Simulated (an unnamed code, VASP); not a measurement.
**One calculation of ZnIr2O4, two programs**

```
Zn Ir O
1.0
     0.00000    4.31779    4.31779
     4.31779    0.00000    4.31779
     4.31779    4.31779    0.00000
Zn Ir O
2 4 8
Cartesian
  6.4767 6.4767 6.4767
  4.3178 4.3178 4.3178
  3.2383 3.2383 1.0794
  3.2383 1.0794 3.2383
  1.0794 3.2383 3.2383
  1.0794 1.0794 1.0794
  5.4866 5.4866 3.1489
  5.4866 3.1489 5.4866
  3.1489 5.4866 5.4866
  3.1489 3.1489 3.1489
  5.3078 5.3078 7.6455
  5.3078 7.6455 5.3078
  7.6455 5.3078 5.3078
  7.6455 7.6455 7.6455
```

Alike in both runs: task single point; functional LDA; k mesh 6 × 6 × 6; no spin polarisation.

```csv
,VASP,unnamed code
version,VASP 6.6.1,unnamed code
potentials or method,"VASP PAW LDA potentials, release 64 (Zn, Ir, O)","plane waves, PAW"
plane-wave cutoff (eV),520,420
occupations,"gaussian, width 0.01 eV",fixed
valence electrons in the cell,108,140
```

```tsv
	VASP	unnamed code	unnamed code less VASP
gap on the k mesh at the Fermi level (eV)	0.57	0.52	-0.045
pressure (GPa)	-6.9	-9.2	-2.25
rms of the force components (eV/Å)	0.144	0.210	+0.0668
```

LDA's correlation is that of Perdew and Zunger in VASP and of Perdew and Wang (1992) in the unnamed code. Atom by atom the forces differ by 0.067 eV/Å (rms over components). VASP's potentials hold 108 valence electrons a cell and the unnamed code's 140, so a difference there can come from the potentials and not from the codes.

Neither program's run includes spin-orbit coupling.

Cost of the runs:

|  | VASP | unnamed code |
| --- | --- | --- |
| wall time | not given | 2.7 s |
| run on | 1 core | 8 threads |
| processor | Intel Xeon Platinum 8559C (Emerald Rapids) | Intel Xeon Platinum 8375C (Ice Lake) |
| launch command | `mpirun -np 1 vasp_std > vasp.out` | `dft run input.yaml --threads 8 --pin off --max-ram 20275MiB --backend cpu --events-out ev --progress --plain --runs-dir out` |

Each run was timed once on a shared host, so it is rough. A time includes anything else that the run computed. The unnamed code was a development build. These times show the scale of the cost.
